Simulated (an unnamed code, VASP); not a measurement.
# LiH3 in VASP and in the unnamed code

```
Li H
1.0
    -1.97795    1.97795    1.97795
     1.97795   -1.97795    1.97795
     1.97795    1.97795   -1.97795
Li H
1 3
Cartesian
  0.0000 0.0000 0.0000
  1.9780 0.0000 0.0000
  0.0000 1.9780 0.0000
  0.0000 0.0000 1.9780
```

Alike in both runs: task relaxation of cell and atoms; functional PBE; k mesh 6 × 6 × 6; occupations gaussian, width 0.1 eV; no spin polarisation.

|  | VASP | unnamed code |
| --- | --- | --- |
| version | VASP 6.6.1 | unnamed code |
| potentials or method | VASP PAW PBE potentials, release 64 (Li_sv, H), cutoff 600 eV | scalar-relativistic, plane waves, PAW |
| valence electrons in the cell | 6 | 6 |

|  | VASP | unnamed code | unnamed code less VASP |
| --- | --- | --- | --- |
| gap on the k mesh at the Fermi level, each at its own relaxed structure (eV) | none | none | - |
| relaxed volume (Å³/atom) | 5.64 | 5.53 | -0.108 |
| relaxed cell length with the largest relative difference (Å) | 3.083 | 3.064 | -0.0198 |

A gap of «none» marks a metal or a gap that the smearing closes.

The k mesh is coarse, so the values compare programs but aren't converged. Noted on VASP's run: the cutoff is short for stress, so the pressure is rough; the volume moved by over 15 %.

How long it took:

- unnamed code: 1.2 s of wall time on 1 thread of an Intel Xeon 6975P-C (Granite Rapids), started by `dft run input.yaml --threads 1 --pin off --max-ram 2560MiB --backend cpu --events-out ev --progress --plain --runs-dir out`.

Each time is that of a single run on a host shared with other jobs, which can slow it. The unnamed code's time covers its whole relaxation, of 5 steps. The unnamed code was a development build.
